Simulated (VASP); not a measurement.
# Ca3S (P-6m2) in VASP: single point with PBE

Aim: the single point of Ca3S with PBE.

All numbers are computed with VASP 6.6.1; they aren't measurements. Logs are shortened: lines on timing, memory, paths and dates and some standing lists are left out, and cuts for length are marked.

## 1. The cell of the first run

It takes space group P-6m2 (No. 187, hexagonal). The conventional cell has a = 3.186 Å, b = 3.186 Å, c = 10.575 Å, α = 90.00°, β = 90.00°, γ = 120.00°. Ca (site symmetry -6m2) has 12 Ca at 3.19 to 3.25 Å within 4.2 Å. Ca (site symmetry 3m) has 9 Ca at 3.19 to 3.25 Å and 3 S at 3.19 Å within 4.2 Å. S (site symmetry -6m2) has 6 S at 3.19 Å and 6 Ca at 3.19 Å within 4.2 Å.

The cell was generated, and may not be a known phase.

## 2. Single point, PBE

INCAR reads:

```
ALGO = Normal ; EDIFF = 1E-6
ENCUT = 500 ; GGA = PE
GGA_COMPAT = F ; ISIF = 2
ISMEAR = 0 ; LASPH = T
LCHARG = T ; LELF = T
LREAL = F ; LVHAR = T
LWAVE = F ; NBANDS = 26
NELM = 120 ; PREC = Accurate
SIGMA = 0.1
```

KPOINTS reads:

```
k-points
0
Gamma
  6 6 2
```

POSCAR reads:

```
Ca3S
1.0
    3.1856380300      0.0000000000      0.0000000000
   -1.5928190200      2.7588434600      0.0000000000
    0.0000000000      0.0000000000     10.5750135700
Ca S
3 1
Direct
    0.6666666700      0.3333333300      0.5000000000
    0.3333333300      0.6666666700      0.2463857700
    0.3333333300      0.6666666700      0.7536142300
    0.6666666700      0.3333333300      0.0000000000
```

Potentials or basis: VASP PAW PBE potentials, release 64 (Ca_sv, S).

Started as:

```bash
$ cat potpaw_PBE.64/Ca_sv/POTCAR potpaw_PBE.64/S/POTCAR > POTCAR
$ mpirun -np 1 vasp_std > vasp.out
```

OUTCAR:

```text
EDIFF = 1E-6
   ENCUT = 500
   GGA = PE
   ISIF = 2
   ISMEAR = 0
   LASPH = T
   LREAL = F
   NELM = 120
   PREC = Accurate

 ion  position               nearest neighbor table
   1  0.667  0.333  0.500-
   2  0.333  0.667  0.246-
   3  0.333  0.667  0.754-
   4  0.667  0.333  0.000-

  LATTYP: Found a hexagonal cell.
 ALAT       =     3.1856380300
 C/A-ratio  =     3.3195904464

  Lattice vectors:

 A1 = (   3.1856380300,   0.0000000000,   0.0000000000)
 A2 = (  -1.5928190200,   2.7588434600,   0.0000000000)
 A3 = (   0.0000000000,   0.0000000000,  10.5750135700)

Analysis of symmetry for initial positions (statically):
=====================================================================
 Subroutine PRICEL returns:
 Original cell was already a primitive cell.

 Routine SETGRP: Setting up the symmetry group for a
 hexagonal supercell.

 Subroutine GETGRP returns: Found 12 space group operations
 (whereof 12 operations were pure point group operations)
 out of a pool of 24 trial point group operations.

The static configuration has the point symmetry D_3h.

Analysis of symmetry for dynamics (positions and initial velocities):
=====================================================================
 Subroutine PRICEL returns:
 Original cell was already a primitive cell.

 Routine SETGRP: Setting up the symmetry group for a
 hexagonal supercell.

 Subroutine GETGRP returns: Found 12 space group operations
 (whereof 12 operations were pure point group operations)
 out of a pool of 24 trial point group operations.

The dynamic configuration has the point symmetry D_3h.

 Subroutine INISYM returns: Found 12 space group operations
 (whereof 12 operations are pure point group operations),
 and found     1 'primitive' translations

----------------------------------------------------------------------------------------

                                     Primitive cell

  volume of cell :      92.9404
[... 72 lines left out ...]
 SYSTEM =  unknown system
   PREC   = accura    normal or accurate (medium, high low for compatibility)
   ISTART =      0    job   : 0-new  1-cont  2-samecut
   ICHARG =      2    charge: 1-file 2-atom 10-const
   ISPIN  =      1    spin polarized calculation?
   LNONCOLLINEAR =      F non collinear calculations
   LSORBIT =      F    spin-orbit coupling
   LASPH  =      T    aspherical Exc in radial PAW
   ENCUT  =  500.0 eV  36.75 Ry    6.06 a.u.   5.81  5.81 19.28*2*pi/ulx,y,z
   NELM   =    120;   NELMIN=  2; NELMDL= -5     # of ELM steps
   EDIFF  = 0.1E-05   stopping-criterion for ELM
   LREAL  =      F    real-space projection
   EDIFFG = 0.1E-04   stopping-criterion for IOM
   NSW    =      0    number of steps for IOM
   IBRION =     -1    ionic relax: 0-MD 1-quasi-New 2-CG
   NFREE  =      0    steps in history (QN), initial steepest desc. (CG)
   ISIF   =      2    stress and relaxation
   ISYM   =      2    0-nonsym 1-usesym 2-fastsym
   POTIM  = 0.5000    time-step for ionic-motion
   TEBEG  =    0.0;   TEEND  =   0.0 temperature during run
   PSTRESS=    0.0 pullay stress
   NELECT =      36.0000    total number of electrons
   NUPDOWN=      -1.0000    fix difference up-down
   EMIN   =  10.00;   EMAX   =-10.00  energy-range for DOS
   EFERMI =   0.00;   METHOD = LEGACY
   ISMEAR =     0;   SIGMA  =   0.10  broadening in eV -4-tet -1-fermi 0-gaus
   EFERMI_NEDOS =   21; number of points for ismear=-14 and -15
   IALGO  =     38    algorithm
   IMIX   =      4    mixing-type and parameters
     AMIX     =   0.40;   BMIX     =  1.00
     AMIX_MAG =   1.60;   BMIX_MAG =  1.00
  volume/ion in A,a.u.               =      23.24       156.80
  Fermi-wavevector in a.u.,A,eV,Ry     =   1.193367  2.255138 19.376409  1.424126
  Thomas-Fermi vector in A             =   2.329383
   LORBIT       =      0    0 simple, 1 ext, 2 COOP (PROOUT), +10 PAW based schemes
   GGA     = PE    functional components
   LHFCALC =     F    Hartree Fock is set to
   AEXX    =    0.0000 exact exchange contribution
   IVDW    =     0    specifies the selected vdW correction
   LEPSILON=     F    determine dielectric tensor
   LRPA    =     F    only Hartree local field effects (RPA)
 non-spin polarized calculation
 Gauss-broadening in eV      SIGMA  =   0.10
  energy-cutoff  :      500.00
  volume of cell :       92.94
 maximum number of plane-waves:      2376
 NGX is ok and might be reduce to    24

 number of electron      36.0000007 magnetization

 Free energy of the ion-electron system (eV)
  ---------------------------------------------------
  ext. energy  EPLUGINS =         0.00000000
  ---------------------------------------------------
  free energy    TOTEN  =        -8.55479748 eV

  energy without entropy =       -8.53371426  energy(sigma->0) =       -8.54425587

 E-fermi :   4.7020     XC(G=0):  -9.6804

 val. band max:        4.6070914498   @ k =   0.3333   0.3333   0.5000
 cond. band min:       4.7119982852   @ k =   0.3333   0.3333   0.5000
 fundamental gap:      0.1049068355
 Fermi energy:         4.7019761626

 k-point     1 :       0.0000    0.0000    0.0000
  band No.  band energies     occupation
      1     -36.5693      2.00000
      2     -36.5632      2.00000
      3     -36.1350      2.00000
      4     -17.7414      2.00000
      5     -17.5681      2.00000
      6     -17.2687      2.00000
[... 395 lines left out ...]
     25       7.1486      0.00000
     26       8.0678      0.00000

------------------------ aborting loop because EDIFF is reached ----------------------------------------

  FORCE on cell =-STRESS in cart. coord.  units (eV):
  Direction    XX          YY          ZZ          XY          YZ          ZX
  --------------------------------------------------------------------------------------
  -------------------------------------------------------------------------------------
  Total       11.1519913     11.1519913      0.2712779     -0.0000000      0.0000000      0.0000000
  in kB      192.2465638    192.2465636      4.6764955     -0.0000003      0.0000000      0.0000000
  external PRESSURE =     129.7232076 kB  Pullay stress =       0.0000000 kB

 VOLUME and BASIS-vectors are now :
 -----------------------------------------------------------------------------
  energy-cutoff  :      500.00
  volume of cell :       92.94
      direct lattice vectors                 reciprocal lattice vectors
     3.185638030  0.000000000  0.000000000     0.313908859  0.181235365  0.000000000
    -1.592819020  2.758843460  0.000000000     0.000000000  0.362470729  0.000000000
     0.000000000  0.000000000 10.575013570     0.000000000  0.000000000  0.094562526

 POSITION                                       TOTAL-FORCE (eV/Angst)
 -----------------------------------------------------------------------------------
      1.59282      0.91961      5.28751         0.000000     -0.000000      0.000000
     -0.00000      1.83923      2.60553        -0.000000      0.000000     -2.618807
     -0.00000      1.83923      7.96948        -0.000000      0.000000      2.618807
      1.59282      0.91961      0.00000         0.000000      0.000000      0.000000
 -----------------------------------------------------------------------------------
    total drift:                                0.000005     -0.000003      0.000000

  FREE ENERGIE OF THE ION-ELECTRON SYSTEM (eV)
  ---------------------------------------------------
  free  energy   TOTEN  =        -8.5547974777 eV

  energy  without entropy=       -8.5337142583  energy(sigma->0) =       -8.54425587
```

stdout:

```text
POSCAR found type information on POSCAR CaS
 POSCAR found :  2 types and       4 ions
 scaLAPACK will be used
 LDA part: xc-table for (Slater+PW92), standard interpolation
 POSCAR, INCAR and KPOINTS ok, starting setup
 FFT: planning ... GRIDC
 FFT: planning ... GRID_SOFT
 FFT: planning ... GRID
 WAVECAR not read
 entering main loop
```

Run time: 25 s. Hardware: 1 thread of Intel Xeon 8481C, shared host; peak memory 0.21 GiB.

Results:

```yaml
Free_energy: -8.5548 eV
Pressure: 13.0 GPa
Largest_force: 2.619 eV/Å
Band_gap_on_the_k_mesh: zero (bands 18 and 19 overlap by 1.27 eV)
```

Forces on the atoms (eV/Å):
```
Ca   0.000  0.000  0.000
Ca   0.000  0.000 -2.619
Ca   0.000  0.000  2.619
S    0.000  0.000  0.000
```

Stress tensor (GPa, compression positive):
```
19.22  0.00  0.00
 0.00 19.22  0.00
 0.00  0.00  0.47
```

Caveat: the k points lie up to 0.38 Å⁻¹ apart, too coarse for converged energies and pressures of a metal; forces of over 1 eV/Å act on the atoms, so gaps and moduli don't describe the material at rest.

The gap in the log of VASP goes by the Fermi energy; the results here count the filled bands.